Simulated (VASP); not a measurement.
Te:

```xyz
6
Lattice="8.5726 0.0000 0.0000 -4.2863 7.4241 0.0000 0.0000 0.0000 3.2990" Properties=species:S:1:pos:R:3 pbc="T T T"
Te    0.0000    3.0922    0.0000
Te    1.6084    5.8780    0.0000
Te   -1.6084    5.8780    0.0000
Te    4.2863    4.3319    0.0000
Te    2.6780    1.5461    0.0000
Te    5.8947    1.5461    0.0000
```

The cell was generated, and may not be a known phase.

| Property | Result |
| --- | --- |
| Program | VASP 6.6.1 |
| Task | relaxation of cell and atoms |
| Functional | PBE |
| Potentials or basis | VASP PAW PBE potentials, release 64 (Te) |
| Cutoff | 600 eV |
| k mesh | 6 × 6 × 12 |
| Occupations | gaussian, width 0.1 eV |
| Spin | no spin polarisation |

At the start: pressure 0.1 GPa; volume 34.99 Å³/atom.

Question: Where does the relaxation end?

Answer: Over 12 steps the energy falls by 29.3 meV/atom and the volume is 35.19 Å³/atom (+0.6 %); space group P6/mmm (No. 191, to 0.1 Å) before and after.

Step by step:
```tsv
step	energy change (eV)	largest force (eV/Å)	pressure (GPa)	volume (Å³)
1	0.0000	0.0543	0.15	209.96
2	-0.1450	0.0504	-0.20	210.79
3	-0.1640	0.0767	-0.22	211.03
4	-0.1648	0.0826	-0.21	211.07
5	-0.1672	0.0704	0.14	209.54
6	-0.1672	0.0692	0.17	209.39
7	-0.1696	0.0577	0.15	209.58
8	-0.1740	0.0190	0.11	210.17
9	-0.1743	0.0012	0.10	210.41
10	-0.1759	0.0057	-0.02	211.30
11	-0.1759	0.0063	-0.03	211.39
12	-0.1759	0.0050	0.02	211.12
```

Final structure:
```
Te
1.0
     8.79647    0.00000    0.00000
    -4.39824    7.61797    0.00000
     0.00000    0.00000    3.15048
Te
6
Direct
  0.21126 0.42252 0.00000
  0.57748 0.78874 0.00000
  0.21126 0.78874 0.00000
  0.78874 0.57748 0.00000
  0.42252 0.21126 0.00000
  0.78874 0.21126 0.00000
```

The PBE cell relaxation behind this (6 atoms in its input) needed 48 min of wall time on one MPI rank of Intel Xeon 8259CL. Launch command: `mpirun -np 1 vasp_std > vasp.out`. The host was shared, so the time is rough.
